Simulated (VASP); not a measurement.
Ce, 1 atom in the cell. It takes space group Fm-3m (No. 225, cubic). Conventional cell: a = 4.880 Å, b = 4.880 Å, c = 4.880 Å, α = 90.00°, β = 90.00°, γ = 90.00°. Ce (site symmetry m-3m) has 12 Ce at 3.45 Å within 4.5 Å. 

```yaml
Program: VASP 6.6.1
Task: single point
Functional: revPBE
Potentials_or_basis: VASP PAW PBE potentials, release 64 (Ce)
Cutoff: 500 eV
k_mesh: 15 × 15 × 15
Occupations: fermi-dirac, width 0.1 eV
Spin: no spin polarisation
Dipole_correction: no
Further_INCAR_settings: ALGO = Normal; EDIFF = 1e-06; NBANDS = 12
```

Potentials or basis: VASP PAW PBE potentials, release 64 (Ce).

The run is started by

```sh
$ cat potpaw_PBE.64/Ce/POTCAR > POTCAR
$ mpirun -np 1 vasp_std > vasp.out
```

Hardware: 1 thread of Intel(R) Xeon(R) Processor (Emerald Rapids), on a shared host.

Question: How long does it take, and how much memory?

Answer: Wall time 41 s on 1 thread of Intel(R) Xeon(R) Processor (Emerald Rapids) (shared host), peak memory 0.2 GiB. Counts: scf iterations 14, k points 120.
